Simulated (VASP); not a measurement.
Co:

```
Co
1.0
     2.39957    0.00000    0.00000
    -1.19978    2.07809    0.00000
     0.00000    0.00000    3.86569
Co
2
Direct
  0.33333 0.66667 0.25000
  0.66667 0.33333 0.75000
```

Base run:

- Program: VASP 6.6.1
- Functional: LDA
- Potentials or basis: VASP PAW LDA potentials, release 64 (Co)
- Cutoff: 600 eV
- k mesh: 15 × 15 × 8
- Occupations: fermi-dirac, width 0.1 eV
- Spin: no spin polarisation

Its results: band gap on the k mesh zero (bands 9 and 10 overlap by 1.74 eV); pressure -1.0 GPa.

After a change of settings the same cell gave: band gap on the k mesh zero (bands 9 and 10 overlap by 1.74 eV); pressure -2.1 GPa. Which change was it?
A. occupations from fermi-dirac, width 0.1 eV to methfessel-paxton, width 1 eV
B. k mesh from 15 × 15 × 8 to 12 × 12 × 7
C. k mesh from 15 × 15 × 8 to 16 × 16 × 9
D. occupations from fermi-dirac, width 0.1 eV to methfessel-paxton, width 0.03 eV

D.

Caveats: the run has no spin polarisation.

Cost: 13 timed runs behind this (LDA single point; inputs of 2 atoms) took 6.5 to 79 s of wall time each (median 33 s), on one MPI rank of Intel Xeon 8481C. Launch command: `mpirun -np 1 vasp_std > vasp.out`. The hosts were shared with other jobs, which can slow a run.
